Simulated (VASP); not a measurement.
# Si3Mo5 (P6_3/mcm) in VASP: electric field gradients with r2SCAN

Aim: the electric field gradients of Si3Mo5 with r2SCAN.

Everything below comes from runs of VASP 6.6.1. Logs are shortened: lines on timing, memory, paths and dates and some standing lists are left out, and cuts for length are marked.

### 1 The cell of the first run

The structure is hexagonal, space group P6_3/mcm (No. 193). Conventional cell: a = 7.320 Å, b = 7.320 Å, c = 5.068 Å, α = 90.00°, β = 90.00°, γ = 120.00°. Si (site symmetry m2m) has 9 Mo at 2.51 to 2.77 Å and 2 Si at 2.98 Å within 3.3 Å. Within 3.3 Å of Mo (site symmetry 32) lie 8 Mo at 2.53 to 3.11 Å and 6 Si at 2.59 Å. Within 3.3 Å of Mo (site symmetry m2m) lie 5 Si at 2.51 to 2.77 Å and 10 Mo at 3.04 to 3.11 Å.

### 2 Electric field gradients, r2SCAN

Contents of POSCAR:

```
Si3Mo5
1.0
    7.3199732250      0.0000000000      0.0000000000
   -3.6599866125      6.3392827679      0.0000000000
    0.0000000000      0.0000000000      5.0677100000
Si Mo
6 10
Direct
    0.3928635000      0.3928635000      0.7500000000
    0.6071365000      0.0000000000      0.7500000000
    0.0000000000      0.6071365000      0.7500000000
    0.6071365000      0.6071365000      0.2500000000
    0.3928635000      0.0000000000      0.2500000000
    0.0000000000      0.3928635000      0.2500000000
    0.6666666667      0.3333333333      0.0000000000
    0.3333333333      0.6666666667      0.0000000000
    0.3333333333      0.6666666667      0.5000000000
    0.6666666667      0.3333333333      0.5000000000
    0.7601955000      0.7601955000      0.7500000000
    0.2398045000      0.0000000000      0.7500000000
    0.0000000000      0.2398045000      0.7500000000
    0.2398045000      0.2398045000      0.2500000000
    0.7601955000      0.0000000000      0.2500000000
    0.0000000000      0.7601955000      0.2500000000
```

Contents of INCAR.step1:

```
SYSTEM = Si3Mo5
PREC     = Accurate       ! precision mode
ENCUT    = 520            ! plane-wave cutoff, eV
ISMEAR   = -1             ! smearing method
SIGMA    = 0.05           ! smearing width, eV
LREAL    = Auto         
LASPH    = .TRUE.         ! aspherical terms in the spheres
NELM     = 100            ! most SCF steps
NBANDS   = 96             ! bands
GGA      = PE             ! functional
ALGO     = Normal         ! electronic algorithm
EDIFF    = 1E-4           ! SCF threshold, eV
LWAVE    = .TRUE.         ! write WAVECAR
LCHARG   = .FALSE.        ! write CHGCAR
```

Contents of INCAR.step2:

```
SYSTEM = Si3Mo5
PREC     = Accurate       ! precision mode
ENCUT    = 520            ! plane-wave cutoff, eV
EDIFF    = 1E-8           ! SCF threshold, eV
ISMEAR   = -1             ! smearing method
SIGMA    = 0.05           ! smearing width, eV
LREAL    = Auto         
LASPH    = .TRUE.         ! aspherical terms in the spheres
NELM     = 100            ! most SCF steps
ALGO     = Normal         ! electronic algorithm
ISIF     = 2              ! what is computed and relaxed
LWAVE    = .FALSE.        ! write WAVECAR
LCHARG   = .FALSE.        ! write CHGCAR
METAGGA  = R2SCAN         ! meta-GGA
LMIXTAU  = .TRUE.       
LEFG     = .TRUE.       
NBANDS   = 96             ! bands
ISTART   = 1
```

Contents of KPOINTS:

```
regular mesh
0
G
  5 5 7
  0 0 0
```

Potentials or basis: VASP PAW PBE potentials, release 64 (Si, Mo_sv).

Launch:

```
$ cat potpaw_PBE.64/Si/POTCAR potpaw_PBE.64/Mo_sv/POTCAR > POTCAR
$ cp INCAR.step1 INCAR
$ mpirun -np 1 vasp_std > vasp.out
$ cp INCAR.step2 INCAR
$ mpirun -np 1 vasp_std > vasp.out
```

OUTCAR:

```text
SYSTEM = Si3Mo5
   PREC = Accurate
   ENCUT = 520
   EDIFF = 1E-8
   ISMEAR = -1
   LREAL = Auto
   LASPH = .TRUE.
   NELM = 100
   ISIF = 2
   METAGGA = R2SCAN
   ISTART = 1

 ion  position               nearest neighbor table
   1  0.393  0.393  0.750-  13 2.51  12 2.51   7 2.59  10 2.59   9 2.59   8 2.59  11 2.69  14 2.77
                            14 2.77   4 2.98   4 2.98
   2  0.607  0.000  0.750-  11 2.51  13 2.51   7 2.59  10 2.59   9 2.59   8 2.59  12 2.69  15 2.77
                            15 2.77   5 2.98   5 2.98
   3  0.000  0.607  0.750-  11 2.51  12 2.51   8 2.59   9 2.59   7 2.59  10 2.59  13 2.69  16 2.77
                            16 2.77   6 2.98   6 2.98
   4  0.607  0.607  0.250-  16 2.51  15 2.51   8 2.59   9 2.59   7 2.59  10 2.59  14 2.69  11 2.77
                            11 2.77   1 2.98   1 2.98
   5  0.393  0.000  0.250-  14 2.51  16 2.51   8 2.59   9 2.59   7 2.59  10 2.59  15 2.69  12 2.77
                            12 2.77   2 2.98   2 2.98
   6  0.000  0.393  0.250-  14 2.51  15 2.51   7 2.59  10 2.59   9 2.59   8 2.59  16 2.69  13 2.77
                            13 2.77   3 2.98   3 2.98
   7  0.667  0.333  0.000-  10 2.53  10 2.53   6 2.59   2 2.59   3 2.59   5 2.59   1 2.59   4 2.59
                            13 3.11  15 3.11  12 3.11  16 3.11  14 3.11  11 3.11
   8  0.333  0.667  0.000-   9 2.53   9 2.53   3 2.59   5 2.59   6 2.59   2 2.59   4 2.59   1 2.59
                            16 3.11  12 3.11  15 3.11  13 3.11  11 3.11  14 3.11
   9  0.333  0.667  0.500-   8 2.53   8 2.53   3 2.59   5 2.59   6 2.59   2 2.59   4 2.59   1 2.59
                            16 3.11  12 3.11  15 3.11  13 3.11  11 3.11  14 3.11
  10  0.667  0.333  0.500-   7 2.53   7 2.53   6 2.59   2 2.59   3 2.59   5 2.59   1 2.59   4 2.59
                            13 3.11  15 3.11  12 3.11  16 3.11  14 3.11  11 3.11
  11  0.760  0.760  0.750-   3 2.51   2 2.51   1 2.69   4 2.77   4 2.77  12 3.04  13 3.04  16 3.08
                            16 3.08  15 3.08  15 3.08   9 3.11   8 3.11  10 3.11   7 3.11
  12  0.240  0.000  0.750-   1 2.51   3 2.51   2 2.69   5 2.77   5 2.77  13 3.04  11 3.04  16 3.08
                            14 3.08  14 3.08  16 3.08   9 3.11   8 3.11  10 3.11   7 3.11
  13  0.000  0.240  0.750-   1 2.51   2 2.51   3 2.69   6 2.77   6 2.77  12 3.04  11 3.04  14 3.08
                            14 3.08  15 3.08  15 3.08  10 3.11   7 3.11   8 3.11   9 3.11
  14  0.240  0.240  0.250-   6 2.51   5 2.51   4 2.69   1 2.77   1 2.77  15 3.04  16 3.04  13 3.08
                            13 3.08  12 3.08  12 3.08  10 3.11   7 3.11   8 3.11   9 3.11
  15  0.760  0.000  0.250-   4 2.51   6 2.51   5 2.69   2 2.77   2 2.77  16 3.04  14 3.04  13 3.08
                            11 3.08  11 3.08  13 3.08  10 3.11   7 3.11   8 3.11   9 3.11
  16  0.000  0.760  0.250-   4 2.51   5 2.51   6 2.69   3 2.77   3 2.77  15 3.04  14 3.04  11 3.08
                            11 3.08  12 3.08  12 3.08   9 3.11   8 3.11  10 3.11   7 3.11

  LATTYP: Found a hexagonal cell.
 ALAT       =     7.3199732250
 C/A-ratio  =     0.6923126416

  Lattice vectors:

 A1 = (   7.3199732250,   0.0000000000,   0.0000000000)
 A2 = (  -3.6599866125,   6.3392827679,   0.0000000000)
 A3 = (   0.0000000000,   0.0000000000,   5.0677100000)

Analysis of symmetry for initial positions (statically):
=====================================================================
 Subroutine PRICEL returns:
 Original cell was already a primitive cell.

 Routine SETGRP: Setting up the symmetry group for a
 hexagonal supercell.

 Subroutine GETGRP returns: Found 24 space group operations
 (whereof 12 operations were pure point group operations)
 out of a pool of 24 trial point group operations.

The static configuration has the point symmetry D_3d.
 The point group associated with its full space group is D_6h.

Analysis of symmetry for dynamics (positions and initial velocities):
=====================================================================
 Subroutine PRICEL returns:
 Original cell was already a primitive cell.

 Routine SETGRP: Setting up the symmetry group for a
 hexagonal supercell.

 Subroutine GETGRP returns: Found 24 space group operations
 (whereof 12 operations were pure point group operations)
 out of a pool of 24 trial point group operations.

The dynamic configuration has the point symmetry D_3d.
 The point group associated with its full space group is D_6h.

 Subroutine INISYM returns: Found 24 space group operations
 (whereof 12 operations are pure point group operations),
 and found     1 'primitive' translations

----------------------------------------------------------------------------------------

[... 120 lines left out ...]
   NFREE  =      0    steps in history (QN), initial steepest desc. (CG)
   ISIF   =      2    stress and relaxation
   ISYM   =      2    0-nonsym 1-usesym 2-fastsym
   POTIM  = 0.5000    time-step for ionic-motion
   TEBEG  =    0.0;   TEEND  =   0.0 temperature during run
   PSTRESS=    0.0 pullay stress
   NELECT =     164.0000    total number of electrons
   NUPDOWN=      -1.0000    fix difference up-down
   EMIN   =  10.00;   EMAX   =-10.00  energy-range for DOS
   EFERMI =   0.00;   METHOD = LEGACY
   ISMEAR =    -1;   SIGMA  =   0.05  broadening in eV -4-tet -1-fermi 0-gaus
   EFERMI_NEDOS =   21; number of points for ismear=-14 and -15
   IALGO  =     38    algorithm
   IMIX   =      4    mixing-type and parameters
     AMIX     =   0.40;   BMIX     =  1.00
     AMIX_MAG =   1.60;   BMIX_MAG =  1.00
  volume/ion in A,a.u.               =      14.70        99.18
  Fermi-wavevector in a.u.,A,eV,Ry     =   1.451785  2.743476 28.676725  2.107680
  Thomas-Fermi vector in A             =   2.569242
   LORBIT       =      0    0 simple, 1 ext, 2 COOP (PROOUT), +10 PAW based schemes
   METAGGA = R2SCAN    functional components
   LHFCALC =     F    Hartree Fock is set to
   AEXX    =    0.0000 exact exchange contribution
   IVDW    =     0    specifies the selected vdW correction
   LEPSILON=     F    determine dielectric tensor
   LRPA    =     F    only Hartree local field effects (RPA)
 non-spin polarized calculation
  energy-cutoff  :      520.00
  volume of cell :      235.16
 maximum number of plane-waves:      6363
   NGX = 27   NGY = 27   NGZ = 19

 number of electron     164.0000026 magnetization

 Free energy of the ion-electron system (eV)
  ---------------------------------------------------
  ext. energy  EPLUGINS =         0.00000000
  ---------------------------------------------------
  free energy    TOTEN  =      -318.13505930 eV

  energy without entropy =     -318.02116151  energy(sigma->0) =     -318.07811041

 E-fermi :  11.9362     XC(G=0): -13.8336

 val. band max:       11.9144561031   @ k =   0.4000   0.2000   0.0000
 cond. band min:      11.9579704008   @ k =   0.4000   0.2000   0.2857
 fundamental gap:      0.0435142976
 Fermi energy:        11.9362088899

 k-point     1 :       0.0000    0.0000    0.0000
  band No.  band energies     occupation
      1     -51.1617      2.00000
      2     -51.1539      2.00000
      3     -50.9945      2.00000
      4     -50.9608      2.00000
      5     -50.9608      2.00000
      6     -50.9423      2.00000
[... 1929 lines left out ...]
     93      13.5802      0.00000
     94      13.7993      0.00000
 [bands above 94 left out]

------------------------ aborting loop because EDIFF is reached ----------------------------------------

  FORCE on cell =-STRESS in cart. coord.  units (eV):
  Direction    XX          YY          ZZ          XY          YZ          ZX
  --------------------------------------------------------------------------------------
  -------------------------------------------------------------------------------------
  Total       -6.5154750     -6.5154750     -5.8011131      0.0000000      0.0000000      0.0000000
  in kB      -44.3910377    -44.3910377    -39.5239684      0.0000000      0.0000000      0.0000000
  external PRESSURE =     -42.7686812 kB  Pullay stress =       0.0000000 kB

 VOLUME and BASIS-vectors are now :
 -----------------------------------------------------------------------------
  energy-cutoff  :      520.00
  volume of cell :      235.16
      direct lattice vectors                 reciprocal lattice vectors
     7.319973225  0.000000000  0.000000000     0.136612522  0.078873276  0.000000000
    -3.659986613  6.339282768  0.000000000     0.000000000  0.157746552  0.000000000
     0.000000000  0.000000000  5.067710000     0.000000000  0.000000000  0.197327787

 POSITION                                       TOTAL-FORCE (eV/Angst)
 -----------------------------------------------------------------------------------
      1.43788      2.49047      3.80078         0.047571      0.082395      0.000000
      4.44422      0.00000      3.80078        -0.095142      0.000000     -0.000000
     -2.22211      3.84881      3.80078         0.047571     -0.082395      0.000000
      2.22211      3.84881      1.26693        -0.047571     -0.082395     -0.000000
      2.87575      0.00000      1.26693         0.095142      0.000000      0.000000
     -1.43788      2.49047      1.26693        -0.047571      0.082395     -0.000000
[... 8 lines left out ...]
      5.56461      0.00000      1.26693        -0.106176      0.000000     -0.000000
     -2.78231      4.81909      1.26693         0.053088     -0.091951      0.000000
 -----------------------------------------------------------------------------------
    total drift:                               -0.000000      0.000000     -0.000000

  FREE ENERGIE OF THE ION-ELECTRON SYSTEM (eV)
  ---------------------------------------------------
  free  energy   TOTEN  =      -318.1350593017 eV

  energy  without entropy=     -318.0211615128  energy(sigma->0) =     -318.07811041

 Electric field gradients (V/A^2)
---------------------------------------------------------------------
 ion       V_xx      V_yy      V_zz      V_xy      V_xz      V_yz
---------------------------------------------------------------------
   1     -24.207   -12.671    36.878     9.990    -0.000    -0.000
   2      -6.904   -29.974    36.878    -0.000     0.000    -0.000
   3     -24.207   -12.672    36.878    -9.990    -0.000    -0.000
   4     -24.207   -12.671    36.878     9.990    -0.000    -0.000
   5      -6.904   -29.974    36.878    -0.000     0.000    -0.000
   6     -24.207   -12.672    36.878    -9.990    -0.000    -0.000
[... 8 lines left out ...]
  15      10.848   -50.052    39.203     0.000    -0.000     0.000
  16     -34.827    -4.376    39.203   -26.370     0.000    -0.000
---------------------------------------------------------------------

 Electric field gradients after diagonalization (V/A^2)
 (convention: |V_zz| > |V_xx| > |V_yy|)
----------------------------------------------------------------------
 ion       V_xx      V_yy      V_zz     asymmetry (V_yy - V_xx)/ V_zz
----------------------------------------------------------------------
   1     -29.975    -6.904    36.878       0.626
   2     -29.974    -6.904    36.878       0.626
   3     -29.974    -6.904    36.878       0.626
   4     -29.975    -6.904    36.878       0.626
   5     -29.974    -6.904    36.878       0.626
   6     -29.974    -6.904    36.878       0.626
[... 8 lines left out ...]
  15      39.203    10.848   -50.052       0.567
  16      39.203    10.848   -50.052       0.567
----------------------------------------------------------------------

           NMR quadrupolar parameters

 Cq : quadrupolar parameter    Cq=e*Q*V_zz/h
 eta: asymmetry parameters     (V_yy - V_xx)/ V_zz
 Q  : nuclear electric quadrupole moment in mb (millibarn)
----------------------------------------------------------------------
 ion       Cq(MHz)       eta       Q (mb)
----------------------------------------------------------------------
   1       0.089       0.626       1.000
   2       0.089       0.626       1.000
   3       0.089       0.626       1.000
   4       0.089       0.626       1.000
   5       0.089       0.626       1.000
   6       0.089       0.626       1.000
[... 8 lines left out ...]
  15      -0.121       0.567       1.000
  16      -0.121       0.567       1.000
----------------------------------------------------------------------
```

It took 58 min on 1 thread of Intel Xeon Platinum 8259CL at 2.50GHz (Skylake/Cascade Lake), shared host; peak memory 0.54 GiB.

Results:

```yaml
Free_energy: -318.1351 eV
Pressure: -4.3 GPa
Largest_force: 0.106 eV/Å
Band_gap_on_the_k_mesh: zero (band 82 reaches 12.39 eV, above the bottom of band 83 at 11.49 eV)
```

Forces on the atoms (eV/Å):
```
Si   0.048  0.082  0.000
Si  -0.095  0.000  0.000
Si   0.048 -0.082  0.000
Si  -0.048 -0.082  0.000
Si   0.095  0.000  0.000
Si  -0.048  0.082  0.000
Mo   0.000  0.000  0.000
Mo   0.000  0.000  0.000
Mo   0.000  0.000  0.000
Mo   0.000  0.000  0.000
Mo  -0.053 -0.092  0.000
Mo   0.106  0.000  0.000
Mo  -0.053  0.092  0.000
Mo   0.053  0.092  0.000
Mo  -0.106  0.000  0.000
Mo   0.053 -0.092  0.000
```

Electric field gradients, principal values (V/Å²):
```tsv
atom	least	middle	greatest (by size)
1 Si	-6.904	-29.975	36.878
2 Si	-6.904	-29.974	36.878
3 Si	-6.904	-29.974	36.878
4 Si	-6.904	-29.975	36.878
5 Si	-6.904	-29.974	36.878
6 Si	-6.904	-29.974	36.878
7 Mo	31.749	31.750	-63.498
8 Mo	31.749	31.750	-63.498
9 Mo	31.749	31.750	-63.498
10 Mo	31.749	31.750	-63.498
11 Mo	10.849	39.203	-50.052
12 Mo	10.848	39.203	-50.052
13 Mo	10.848	39.203	-50.052
14 Mo	10.849	39.203	-50.052
15 Mo	10.848	39.203	-50.052
16 Mo	10.848	39.203	-50.052
```

Caveat: without QUAD_EFG the Cq values of the log hold for a quadrupole moment of 1 mb, not for the nuclei; the PAW data sets were made with another functional, which shifts forces and pressure a little.
